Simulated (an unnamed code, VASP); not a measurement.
**Mo: VASP beside the unnamed code**

INCAR

```
PREC = Accurate
ENCUT = 520
EDIFF = 1E-6
ISMEAR = 0
SIGMA = 0.15
LREAL = F
LASPH = T
NELM = 80
ALGO = Fast
ISIF = 2
LWAVE = F
LCHARG = F
NBANDS = 13
```

The input KPOINTS:

```
Automatic mesh
0
Gamma
  22 22 22
```

POSCAR

```
Mo
1.0
   -1.5275287259      1.5275287259      1.5275287259
    1.5275287259     -1.5275287259      1.5275287259
    1.5275287259      1.5275287259     -1.5275287259
Mo
1
Direct
    0.0000000000      0.0000000000      0.0000000000
```

Input for the unnamed code:

```yaml
crystal:
  lattice:
    - [-1.5275287259, 1.5275287259, 1.5275287259]
    - [1.5275287259, -1.5275287259, 1.5275287259]
    - [1.5275287259, 1.5275287259, -1.5275287259]
  atoms:
    - { symbol: Mo, position: [0.0, 0.0, 0.0] }
basis:
  ecutwfc: 420
kpoints:
  mp_grid: { grid: [22, 22, 22] }
hamiltonian:
  xc: lda
  pseudopotentials: { kind: paw, paw: { folder: soft_1 } }
scf:
  occupations: { method: gaussian, width: 0.15 }
output:
  forces: true
  stress: true
  eigenvalues: true
```

Alike in both runs: task single point; functional LDA; k mesh 22 × 22 × 22; occupations gaussian, width 0.15 eV; no spin polarisation.

|  | VASP | unnamed code |
| --- | --- | --- |
| version | VASP 6.6.1 | unnamed code |
| potentials or method | VASP PAW LDA potentials, release 64 (Mo_sv), cutoff 520 eV | scalar-relativistic, plane waves, PAW |
| valence electrons in the cell | 14 | 14 |

```csv
,VASP,unnamed code,unnamed code less VASP
gap on the k mesh at the Fermi level (eV),none,none,-
pressure (GPa),19.3,17.9,-1.41
```

LDA's correlation is that of Perdew and Zunger in VASP and of Perdew and Wang (1992) in the unnamed code. A gap of «none» marks a metal or a gap that the smearing closes.

Cost of the runs:

|  | VASP | unnamed code |
| --- | --- | --- |
| wall time | not given | 5.6 s |
| run on | 1 core | 1 thread |
| processor | Intel Xeon 6975P-C (Granite Rapids) | Arm Neoverse N1 |
| launch command | `mpirun -np 1 vasp_std > vasp.out` | `dft run input.yaml --threads 1 --pin off --max-ram 2048MiB --backend cpu --events-out ev --progress --plain --runs-dir out` |

Each time is that of a single run on a shared host, so it is rough. A run may also have computed things that aren't shown. The unnamed code was a development build.
